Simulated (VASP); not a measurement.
Here is a VASP 6.6.1 calculation.

File INCAR:

```
PREC = Accurate
ENCUT = 600
EDIFF = 1E-7
ISMEAR = 0
SIGMA = 0.15
LREAL = False
LASPH = True
NELM = 120
ALGO = Normal
ISIF = 3
LWAVE = False
LCHARG = False
GGA = PE
IBRION = 2
NSW = 36
EDIFFG = -0.08
GGA_COMPAT = False
NELMIN = 4
```

Contents of KPOINTS:

```
regular mesh
0
Gamma
  3 3 3
```

Contents of POSCAR:

```
Na4IN
1.0
    0.0000000000      4.1695181000      4.1695181000
    4.1695181000      0.0000000000      4.1695181000
    4.1695181000      4.1695181000      0.0000000000
Na I N
4 1 1
Direct
    0.8749836000      0.8749836000      0.8749836000
    0.8749836000      0.8749836000      0.3750492000
    0.8749836000      0.3750492000      0.8749836000
    0.3750492000      0.8749836000      0.8749836000
    0.2500000000      0.2500000000      0.2500000000
    0.5000000000      0.5000000000      0.5000000000
```

Potentials or basis: VASP PAW PBE potentials, release 64 (Na_pv, I, N).

Run with:

```console
$ cat potpaw_PBE.64/Na_pv/POTCAR potpaw_PBE.64/I/POTCAR potpaw_PBE.64/N/POTCAR > POTCAR
$ mpirun -np 1 vasp_std > vasp.out
```

(1) Estimate the relaxed volume.

(2) Predict the space group after relaxing (to 0.1 Å).

(3) Predict the relaxed cell.

(4) Predict the band gap on the k mesh.

## Answers

(1) 25.07 Å³/atom.

(2) F-43m (No. 216).

(3) a = 5.970 Å, b = 5.970 Å, c = 5.970 Å, α = 60.00°, β = 60.00°, γ = 60.00°.

(4) zero (bands 20 and 21 overlap by 0.31 eV).

Caveat: the k points lie up to 0.43 Å⁻¹ apart in the final cell; semilocal functionals underestimate gaps, and a narrow one can read as zero; spin-orbit coupling is left out, which moves the levels of the heavy elements.

The PBE cell relaxation behind this (6 atoms in its input) took 2.5 min (wall time) on one MPI rank of Intel Xeon 8481C. The host was shared with other jobs.
